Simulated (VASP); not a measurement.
# Si (P6_3/mmc) in VASP: further runs

Si is run at these levels: r2SCAN; tasks: single point.

Everything below comes from runs of VASP 6.6.1. Logs are shortened: lines on timing, memory, paths and dates and some standing lists are left out, and cuts for length are marked.

## Step 1: The cell of the first run

Symmetry: P6_3/mmc, No. 194, hexagonal system. Conventional cell: a = 3.824 Å, b = 3.824 Å, c = 6.437 Å, α = 90.00°, β = 90.00°, γ = 120.00°. Within 3.1 Å of Si (site symmetry 3m) lie 4 Si at 2.36 to 2.39 Å.

This isn't the form of Si at room conditions, which is diamond.

## Step 2: Single point, r2SCAN

The input, POSCAR:

```
Si
1.0
    3.8243510196      0.0000000000      0.0000000000
   -1.9121755098      3.3119851359      0.0000000000
    0.0000000000      0.0000000000      6.4366735041
Si
4
Direct
    0.3333333333      0.6666666667      0.0009866208
    0.6666666667      0.3333333333      0.5009866208
    0.3333333333      0.6666666667      0.3730133792
    0.6666666667      0.3333333333      0.8730133792
```

The input, INCAR.step1:

```
ALGO     = Normal         # electronic algorithm
EDIFF    = 1E-5           # SCF threshold, eV
ENCUT    = 550            # plane-wave cutoff, eV
GGA      = PE             # functional
GGA_COMPAT= F            
ISMEAR   = 0              # smearing method
LASPH    = T              # aspherical terms in the spheres
LCHARG   = F              # write CHGCAR
LREAL    = F              # projectors in reciprocal space
LWAVE    = T              # write WAVECAR
NBANDS   = 16             # bands
NELM     = 120            # most SCF steps
PREC     = Accurate       # precision mode
SIGMA    = 0.01           # smearing width, eV
```

The input, INCAR.step2:

```
ALGO     = Normal         # electronic algorithm
EDIFF    = 1E-6           # SCF threshold, eV
ENCUT    = 550            # plane-wave cutoff, eV
GGA_COMPAT= F            
ISIF     = 2              # what is computed and relaxed
ISMEAR   = 0              # smearing method
ISTART   = 1            
LASPH    = T              # aspherical terms in the spheres
LCHARG   = F              # write CHGCAR
LMIXTAU  = T            
LREAL    = F              # projectors in reciprocal space
LWAVE    = F              # write WAVECAR
METAGGA  = R2SCAN         # meta-GGA
NBANDS   = 16             # bands
NELM     = 120            # most SCF steps
PREC     = Accurate       # precision mode
SIGMA    = 0.01           # smearing width, eV
```

The input, KPOINTS:

```
k-points
0
Gamma
  9 9 4
```

Potentials or basis: VASP PAW PBE potentials, release 64 (Si).

The run is started by

```sh
$ cat potpaw_PBE.64/Si/POTCAR > POTCAR
$ cp INCAR.step1 INCAR
$ mpirun -np 1 vasp_std > vasp.out
$ cp INCAR.step2 INCAR
$ mpirun -np 1 vasp_std > vasp.out
```

OUTCAR:

```text
EDIFF = 1E-6
   ENCUT = 550
   ISIF = 2
   ISMEAR = 0
   ISTART = 1
   LASPH = T
   LREAL = F
   METAGGA = R2SCAN
   NELM = 120
   PREC = Accurate

 ion  position               nearest neighbor table
   1  0.333  0.667  0.001-   4 2.36   4 2.36   4 2.36   3 2.39
   2  0.667  0.333  0.501-   3 2.36   3 2.36   3 2.36   4 2.39
   3  0.333  0.667  0.373-   2 2.36   2 2.36   2 2.36   1 2.39
   4  0.667  0.333  0.873-   1 2.36   1 2.36   1 2.36   2 2.39

  LATTYP: Found a hexagonal cell.
 ALAT       =     3.8243510196
 C/A-ratio  =     1.6830760229

  Lattice vectors:

 A1 = (   3.8243510196,   0.0000000000,   0.0000000000)
 A2 = (  -1.9121755098,   3.3119851359,   0.0000000000)
 A3 = (   0.0000000000,   0.0000000000,   6.4366735041)

Analysis of symmetry for initial positions (statically):
=====================================================================
 Subroutine PRICEL returns:
 Original cell was already a primitive cell.

 Routine SETGRP: Setting up the symmetry group for a
 hexagonal supercell.

 Subroutine GETGRP returns: Found 24 space group operations
 (whereof  6 operations were pure point group operations)
 out of a pool of 24 trial point group operations.

The static configuration has the point symmetry C_3v.
 The point group associated with its full space group is D_6h.

Analysis of symmetry for dynamics (positions and initial velocities):
=====================================================================
 Subroutine PRICEL returns:
 Original cell was already a primitive cell.

 Routine SETGRP: Setting up the symmetry group for a
 hexagonal supercell.

 Subroutine GETGRP returns: Found 24 space group operations
 (whereof  6 operations were pure point group operations)
 out of a pool of 24 trial point group operations.

The dynamic configuration has the point symmetry C_3v.
 The point group associated with its full space group is D_6h.

 Subroutine INISYM returns: Found 24 space group operations
 (whereof  6 operations are pure point group operations),
 and found     1 'primitive' translations

----------------------------------------------------------------------------------------

                                     Primitive cell

  volume of cell :      81.5282

  direct lattice vectors                    reciprocal lattice vectors
     3.824351020  0.000000000  0.000000000     0.261482274  0.150966861  0.000000000
    -1.912175510  3.311985136  0.000000000     0.000000000  0.301933722  0.000000000
     0.000000000  0.000000000  6.436673504     0.000000000  0.000000000  0.155359752

  length of vectors
     3.824351020  3.824351020  6.436673504     0.301933722  0.301933722  0.155359752

  position of ions in fractional coordinates (direct lattice)
     0.333333333  0.666666667  0.000986621
     0.666666667  0.333333333  0.500986621
     0.333333333  0.666666667  0.373013379
     0.666666667  0.333333333  0.873013379

  ion indices of the primitive-cell ions
   primitive index   ion index
                 1           1
                 2           2
                 3           3
                 4           4

----------------------------------------------------------------------------------------

 KPOINTS: k-points

Automatic generation of k-mesh.
 Grid dimensions read from file:
 generate k-points for:    9    9    4

 Generating k-lattice:

  Cartesian coordinates                     Fractional coordinates (reciprocal lattice)
     0.029053586  0.016774096  0.000000000     0.111111111  0.000000000  0.000000000
     0.000000000  0.033548191  0.000000000     0.000000000  0.111111111  0.000000000
     0.000000000  0.000000000  0.038839938     0.000000000  0.000000000  0.250000000

  Length of vectors
     0.033548191  0.033548191  0.038839938

  Shift w.r.t. Gamma in fractional coordinates (k-lattice)
     0.000000000  0.000000000  0.000000000

 Subroutine IBZKPT returns following result:
 ===========================================

 Found     36 irreducible k-points:

 Following reciprocal coordinates:
            Coordinates               Weight
  0.000000  0.000000  0.000000      1.000000
  0.111111 -0.000000  0.000000      6.000000
  0.222222 -0.000000  0.000000      6.000000
  0.333333 -0.000000  0.000000      6.000000
  0.444444 -0.000000  0.000000      6.000000
  0.111111  0.111111  0.000000      6.000000
[... 16 lines left out ...]
  0.333333  0.222222  0.250000     24.000000
  0.333333  0.333333  0.250000      4.000000
 [... further k-points ...]
   k-points           NKPTS =     36   k-points in BZ     NKDIM =     36   number of bands    NBANDS=     16
   number of dos      NEDOS =    301   number of ions     NIONS =      4
   total plane-waves  NPLWV =  45000
   dimension x,y,z NGX =    30 NGY =   30 NGZ =   50
   dimension x,y,z NGXF=    60 NGYF=   60 NGZF=  100
   ions per type =               4
   NGX,Y,Z   is equivalent  to a cutoff of  13.04, 13.04, 12.91 a.u.
   NGXF,Y,Z  is equivalent  to a cutoff of  26.08, 26.08, 25.83 a.u.
 SYSTEM =  unknown system
   PREC   = accura    normal or accurate (medium, high low for compatibility)
   ISTART =      1    job   : 0-new  1-cont  2-samecut
   ICHARG =      0    charge: 1-file 2-atom 10-const
   ISPIN  =      1    spin polarized calculation?
   LNONCOLLINEAR =      F non collinear calculations
   LSORBIT =      F    spin-orbit coupling
   LASPH  =      T    aspherical Exc in radial PAW
   ENCUT  =  550.0 eV  40.42 Ry    6.36 a.u.   7.31  7.31 12.31*2*pi/ulx,y,z
   NELM   =    120;   NELMIN=  2; NELMDL=  0     # of ELM steps
   EDIFF  = 0.1E-05   stopping-criterion for ELM
   LREAL  =      F    real-space projection
   EDIFFG = 0.1E-04   stopping-criterion for IOM
   NSW    =      0    number of steps for IOM
   IBRION =     -1    ionic relax: 0-MD 1-quasi-New 2-CG
   NFREE  =      0    steps in history (QN), initial steepest desc. (CG)
   ISIF   =      2    stress and relaxation
   ISYM   =      2    0-nonsym 1-usesym 2-fastsym
   POTIM  = 0.5000    time-step for ionic-motion
   TEBEG  =    0.0;   TEEND  =   0.0 temperature during run
   PSTRESS=    0.0 pullay stress
   NELECT =      16.0000    total number of electrons
   NUPDOWN=      -1.0000    fix difference up-down
   EMIN   =  10.00;   EMAX   =-10.00  energy-range for DOS
   EFERMI =   0.00;   METHOD = LEGACY
   ISMEAR =     0;   SIGMA  =   0.01  broadening in eV -4-tet -1-fermi 0-gaus
   EFERMI_NEDOS =   21; number of points for ismear=-14 and -15
   IALGO  =     38    algorithm
   IMIX   =      4    mixing-type and parameters
     AMIX     =   0.40;   BMIX     =  1.00
     AMIX_MAG =   1.60;   BMIX_MAG =  1.00
  volume/ion in A,a.u.               =      20.38       137.54
  Fermi-wavevector in a.u.,A,eV,Ry     =   0.951362  1.797813 12.314482  0.905089
  Thomas-Fermi vector in A             =   2.079825
   LORBIT       =      0    0 simple, 1 ext, 2 COOP (PROOUT), +10 PAW based schemes
   METAGGA = R2SCAN    functional components
   LHFCALC =     F    Hartree Fock is set to
   AEXX    =    0.0000 exact exchange contribution
   IVDW    =     0    specifies the selected vdW correction
   LEPSILON=     F    determine dielectric tensor
   LRPA    =     F    only Hartree local field effects (RPA)
 non-spin polarized calculation
 Gauss-broadening in eV      SIGMA  =   0.01
  energy-cutoff  :      550.00
  volume of cell :       81.53
 maximum number of plane-waves:      2413
 NGX is ok and might be reduce to    30

 number of electron      16.0000000 magnetization

 Free energy of the ion-electron system (eV)
  ---------------------------------------------------
  ext. energy  EPLUGINS =         0.00000000
  ---------------------------------------------------
  free energy    TOTEN  =       -35.03406915 eV

  energy without entropy =      -35.03406915  energy(sigma->0) =      -35.03406915

 E-fermi :   5.9259     XC(G=0):  -9.7814

 val. band max:        5.8581882997   @ k =   0.0000   0.0000   0.0000
 cond. band min:       6.5950159626   @ k =   0.4444  -0.0000   0.0000
 fundamental gap:      0.7368276629
 Fermi energy:         5.9259095084

 k-point     1 :       0.0000    0.0000    0.0000
  band No.  band energies     occupation
      1      -6.8544      2.00000
      2      -4.5854      2.00000
      3      -1.6615      2.00000
      4       4.3444      2.00000
      5       4.3444      2.00000
      6       5.3537      2.00000
[... 8 lines left out ...]
     15      10.2780      0.00000
     16      12.1883      0.00000

 k-point     2 :       0.1111   -0.0000    0.0000
  band No.  band energies     occupation
      1      -6.7026      2.00000
      2      -4.4298      2.00000
      3      -1.5814      2.00000
      4       3.2586      2.00000
      5       4.0444      2.00000
      6       4.8290      2.00000
[... 8 lines left out ...]
     15      11.0909      0.00000
     16      11.3767      0.00000

 k-point     3 :       0.2222   -0.0000    0.0000
  band No.  band energies     occupation
      1      -6.2546      2.00000
      2      -3.9691      2.00000
      3      -1.4453      2.00000
      4       1.6491      2.00000
      5       3.0201      2.00000
      6       3.4790      2.00000
[... 8 lines left out ...]
     15      12.1485      0.00000
     16      12.2759      0.00000

 k-point     4 :       0.3333   -0.0000    0.0000
  band No.  band energies     occupation
      1      -5.5443      2.00000
      2      -3.2318      2.00000
      3      -1.7603      2.00000
      4       0.7873      2.00000
      5       1.2552      2.00000
      6       3.0040      2.00000
[... 8 lines left out ...]
     15      13.4608      0.00000
     16      13.5192      0.00000
[... 324 lines left out ...]
 k-point    22 :       0.2222    0.2222    0.2500
  band No.  band energies     occupation
      1      -4.9318      2.00000
      2      -3.5082      2.00000
      3      -1.4045      2.00000
      4       0.2991      2.00000
      5       1.6924      2.00000
      6       1.7462      2.00000
[... 8 lines left out ...]
     15      11.4418      0.00000
     16      13.2371      0.00000

 k-point    23 :       0.3333    0.2222    0.2500
  band No.  band energies     occupation
      1      -4.1241      2.00000
      2      -3.0297      2.00000
      3      -1.9502      2.00000
      4      -0.7680      2.00000
      5       1.1018      2.00000
      6       2.2702      2.00000
[... 8 lines left out ...]
     15      12.8058      0.00000
     16      13.4663      0.00000

 k-point    24 :       0.3333    0.3333    0.2500
  band No.  band energies     occupation
      1      -3.4004      2.00000
      2      -3.4004      2.00000
      3      -1.4635      2.00000
      4      -1.4635      2.00000
      5       0.6865      2.00000
      6       1.9100      2.00000
[... 8 lines left out ...]
     15      12.7982      0.00000
     16      13.2033      0.00000

 [... further k-points ...]

------------------------ aborting loop because EDIFF is reached ----------------------------------------

  FORCE on cell =-STRESS in cart. coord.  units (eV):
  Direction    XX          YY          ZZ          XY          YZ          ZX
  --------------------------------------------------------------------------------------
  -------------------------------------------------------------------------------------
  Total       -0.1043335     -0.1043335     -1.7457492     -0.0000000     -0.0000000      0.0000000
  in kB       -2.0503449     -2.0503449    -34.3071641     -0.0000000     -0.0000000      0.0000000
  external PRESSURE =     -12.8026180 kB  Pullay stress =       0.0000000 kB

 VOLUME and BASIS-vectors are now :
 -----------------------------------------------------------------------------
  energy-cutoff  :      550.00
  volume of cell :       81.53
      direct lattice vectors                 reciprocal lattice vectors
     3.824351020  0.000000000  0.000000000     0.261482274  0.150966861  0.000000000
    -1.912175510  3.311985136  0.000000000     0.000000000  0.301933722  0.000000000
     0.000000000  0.000000000  6.436673504     0.000000000  0.000000000  0.155359752

 POSITION                                       TOTAL-FORCE (eV/Angst)
 -----------------------------------------------------------------------------------
     -0.00000      2.20799      0.00635        -0.000000     -0.000000     -0.003377
      1.91218      1.10400      3.22469         0.000000      0.000000     -0.003377
     -0.00000      2.20799      2.40097        -0.000000     -0.000000      0.003377
      1.91218      1.10400      5.61930        -0.000000      0.000000      0.003377
 -----------------------------------------------------------------------------------
    total drift:                               -0.000000      0.000000     -0.000441

  FREE ENERGIE OF THE ION-ELECTRON SYSTEM (eV)
  ---------------------------------------------------
  free  energy   TOTEN  =       -35.0340691473 eV

  energy  without entropy=      -35.0340691473  energy(sigma->0) =      -35.03406915
```

Wall time 2.9 min (1 thread of Intel Xeon 8481C, shared host); peak memory 0.21 GiB.

Results:

| Item | Value |
| --- | --- |
| Free energy | -35.0341 eV |
| Pressure | -1.3 GPa |
| Largest force | 0.003 eV/Å |
| Band gap on the k mesh | 0.74 eV (least direct gap 1.52 eV) |

Forces on the atoms (eV/Å):
```
Si   0.000  0.000 -0.003
Si   0.000  0.000 -0.003
Si   0.000  0.000  0.003
Si   0.000  0.000  0.003
```

Caveat: the PAW data sets were made with another functional, which shifts forces and pressure a little.

[end of part 1 of 2]
